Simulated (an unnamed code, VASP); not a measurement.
## One calculation of GaAs, two programs

```
CELL_PARAMETERS angstrom
0.00000 2.83500 2.83500
2.83500 0.00000 2.83500
2.83500 2.83500 0.00000
ATOMIC_POSITIONS crystal
Ga 0.00000 0.00000 0.00000
As 0.25000 0.25000 0.25000
```

Alike in both runs: task single point; functional r2SCAN; dispersion rVV10; k mesh 6 × 6 × 6; occupations gaussian, width 0.1 eV; no spin polarisation.

```csv
,VASP,unnamed code
version,VASP 6.6.1,unnamed code
potentials or method,"VASP PAW PBE potentials, release 64 (Ga_d, As)","scalar-relativistic, plane waves, PAW"
plane-wave cutoff (eV),550,500
valence electrons in the cell,18,28
```

|  | VASP | unnamed code | unnamed code less VASP |
| --- | --- | --- | --- |
| gap on the k mesh at the Fermi level (eV) | 0.91 | 0.93 | +0.021 |
| least direct gap on the mesh (eV) | 0.91 | 0.93 | +0.021 |
| pressure (GPa) | -0.8 | -1.0 | -0.20 |

VASP's potentials were made for PBE, not for r2SCAN. VASP's potentials hold 18 valence electrons a cell and the unnamed code's 28, so a difference there can come from the potentials and not from the codes.

How long it took:

- unnamed code: 3.2 s of wall time on 2 threads of an AMD EPYC 7R13 (Zen 3), started by `dft run input.yaml --threads 2 --pin off --max-ram 32768MiB --backend cpu --events-out ev --progress --plain --runs-dir out`.

Each time is that of a single run on a host shared with other jobs, which can slow it. A run may also have computed things that aren't shown. The unnamed code was a development build. These times show the scale of the cost.
